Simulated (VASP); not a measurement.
The system is Mn.

```xyz
4
Lattice="3.6420 0.0000 0.0000 -1.8210 3.1541 0.0000 0.0000 0.0000 4.3424" Properties=species:S:1:pos:R:3 pbc="T T T"
Mn    0.0000    0.0000    1.0856
Mn    0.0000    0.0000    3.2568
Mn    0.0000    2.1027    3.2568
Mn    1.8210    1.0514    1.0856
```

* Program: VASP 6.6.1
* Task: relaxation of cell and atoms
* Functional: PBEsol
* Potentials or basis: VASP PAW PBE potentials, release 64 (Mn_pv)
* Cutoff: 600 eV
* k mesh: 6 × 6 × 4
* Occupations: gaussian, width 0.1 eV
* Spin: no spin polarisation

At the start: pressure -0.0 GPa; volume 12.47 Å³/atom.

Problem. Where does the relaxation end?

Solution. Over 3 steps the energy falls by 5.8 meV/atom and the volume is 12.46 Å³/atom (-0.1 %); space group P6_3/mmc (No. 194, to 0.05 Å).

Step by step:
```
step  energy change (eV)  largest force (eV/Å)  pressure (GPa)  volume (Å³)
   1              0.0000                0.0000           -0.04        49.88
   2             -0.0232                0.0000           -0.50        49.85
   3             -0.0232                0.0000           -0.49        49.85
```

Final structure:
```yaml
crystal:
  lattice:
    - [3.67667, 0.00000, 0.00000]
    - [-1.83833, 3.18409, 0.00000]
    - [0.00000, 0.00000, 4.25791]
  atoms:
    - { symbol: Mn, position: [0.00000, 0.00000, 0.25000] }
    - { symbol: Mn, position: [0.00000, 0.00000, 0.75000] }
    - { symbol: Mn, position: [0.33333, 0.66667, 0.75000] }
    - { symbol: Mn, position: [0.66667, 0.33333, 0.25000] }
```

Caveat: the k points lie up to 0.37 Å⁻¹ apart in the final cell; the PAW data sets were made with another functional, which shifts forces and pressure a little; the run has no spin polarisation.

Timing: the PBEsol cell relaxation behind this (4 atoms in its input) needed 1.8 min on one MPI rank of Intel Xeon Platinum 8375C (Ice Lake). Launch command: `mpirun -np 1 vasp_std > vasp.out`. The host was shared with other jobs, which can slow a run.
